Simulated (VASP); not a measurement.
## Ti12B: relaxation of the atoms with PBE

Ti12B, a slab with vacuum:

```
Ti B
1.0
     5.90000    0.00000    0.00000
     2.95000    5.10955    0.00000
     0.00000    0.00000   15.68460
Ti B
12 1
Direct
  0.00000 0.00000 0.06376
  0.50000 0.00000 0.06376
  0.00000 0.50000 0.06376
  0.50000 0.50000 0.06376
  0.83333 0.33333 0.21309
  0.33333 0.33333 0.21309
  0.83333 0.83333 0.21309
  0.33333 0.83333 0.21309
  0.00000 0.00000 0.36243
  0.50000 0.00000 0.36243
  0.00000 0.50000 0.36243
  0.50000 0.50000 0.36243
  0.17417 0.65396 0.48229
```

```json
{"Program": "VASP 6.6.1", "Task": "relaxation of the atoms", "Functional": "PBE", "Potentials or basis": "VASP PAW PBE potentials, release 64 (Ti_sv, B)", "Cutoff": "520 eV", "k mesh": "3 × 3 × 1", "Occupations": "fermi-dirac, width 0.05 eV", "Spin": "no spin polarisation", "Dipole correction": "no", "Atoms held fixed (from 0)": "[0, 1, 2, 3]", "Further INCAR settings": "ALGO = Normal; EDIFF = 1e-07; IBRION = 2; EDIFFG = -0.08; NSW = 45"}
```

```yaml
Energy_gained_by_relaxing: 104.8 meV/atom
Ionic_steps: 19
Band_gap_on_the_k_mesh: zero (an odd number of electrons rules out a gap without spin polarisation)
```

Step by step:
| step | energy change (eV) | largest force on free atoms (eV/Å) | pressure (GPa) |
| --- | --- | --- | --- |
| 1 | 0.0000 | 2.8027 | -3.76 |
| 2 | -0.5495 | 2.4401 | -3.60 |
| 3 | -0.3655 | 3.8499 | -0.95 |
| 4 | -0.9324 | 1.4610 | -3.15 |
| 5 | -1.0010 | 0.9827 | -2.44 |
| 6 | -1.0182 | 0.5400 | -2.73 |
| 7 | -1.0188 | 0.5910 | -2.68 |
| 8 | -1.0890 | 0.4216 | -2.60 |
| 9 | -1.1597 | 1.0563 | -2.33 |
| 10 | -1.2081 | 0.7369 | -2.30 |
| 11 | -1.2589 | 0.4654 | -2.19 |
| 12 | -1.2931 | 0.2511 | -2.00 |
| 13 | -1.3141 | 0.3609 | -1.67 |
| 14 | -1.3343 | 0.2206 | -1.55 |
| 15 | -1.3390 | 0.2144 | -1.45 |
| 16 | -1.3488 | 0.1710 | -1.37 |
| 17 | -1.3579 | 0.1773 | -1.17 |
| 18 | -1.3619 | 0.1128 | -0.96 |
| 19 | -1.3622 | 0.0782 | -1.00 |

Final structure:
```
Ti B
1.0
     5.90000    0.00000    0.00000
     2.95000    5.10955    0.00000
     0.00000    0.00000   15.68460
Ti B
12 1
Cartesian
  0.0000 0.0000 1.0000
  2.9500 0.0000 1.0000
  1.4750 2.5548 1.0000
  4.4250 2.5548 1.0000
  5.9002 1.7002 3.0906
  2.9498 1.6412 3.2110
  7.3185 4.2927 3.2269
  4.4814 4.2929 3.2253
  2.9513 5.0488 5.4888
  2.9494 0.0081 5.6284
  1.5142 2.5666 5.4704
  4.3881 2.5668 5.4684
  2.9528 3.3739 6.8039
```

Levels at points of the mesh, in eV from the Fermi level:
```tsv
k point	band 68	band 69	band 70	band 71	band 72	band 73	band 74	band 75	band 76	band 77
(0.00, 0.00, 0.00)	-0.13	-0.11	-0.10	0.00	0.27	0.29	0.29	0.68	0.68	0.72
```

Run time: 52 min on 4 MPI ranks on Intel(R) Xeon(R) Platinum 8259CL CPU @ 2.50GHz (Skylake/Cascade Lake), with other jobs on the host, peak memory 0.46 GiB a rank.

Caveat: the k points lie up to 0.41 Å⁻¹ apart, too coarse for converged energies and pressures of a metal; there is no dipole correction, which matters where the two faces differ.
